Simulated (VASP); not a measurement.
Crystal: KI.

```
K I
1.0
     6.03883    0.00000    0.00000
    -3.01941    5.22978    0.00000
     0.00000    0.00000    7.03911
K I
2 2
Direct
  0.33333 0.66667 0.25000
  0.66667 0.33333 0.75000
  0.66667 0.33333 0.25000
  0.33333 0.66667 0.75000
```

Base run:

| Item | Value |
| --- | --- |
| Program | VASP 6.6.1 |
| Functional | r2SCAN |
| Potentials or basis | VASP PAW PBE potentials, release 64 (K_sv, I) |
| Cutoff | 550 eV |
| k mesh | 6 × 6 × 4 |
| Occupations | gaussian, width 0.01 eV |
| Spin | no spin polarisation |

Its results: band gap on the k mesh 4.35 eV; pressure 0.0 GPa.

Task: The run is repeated on the same cell with these changes: functional from r2SCAN to PBEsol; cutoff from 550 eV to 500 eV; k mesh from 6 × 6 × 4 to 6 × 6 × 2. What comes out?

Result: Band gap on the k mesh 3.76 eV; pressure -0.3 GPa.

Several settings changed at once.

Caveats: some runs use coarse meshes; the PAW data sets were made with another functional, which shifts forces and pressure a little; spin-orbit coupling is left out, which moves the levels of the heavy elements.

A k mesh can miss the band edges.

Wall time of the runs with 4 atoms in the input: PBEsol single point, 56 s; r2SCAN single point, 4.6 min. They ran on one MPI rank of Intel Xeon Platinum 8559C (Emerald Rapids). Launch command: `mpirun -np 1 vasp_std > vasp.out`. The times give a sense of scale, and aren't a controlled comparison. The hosts were shared, so the times are rough.
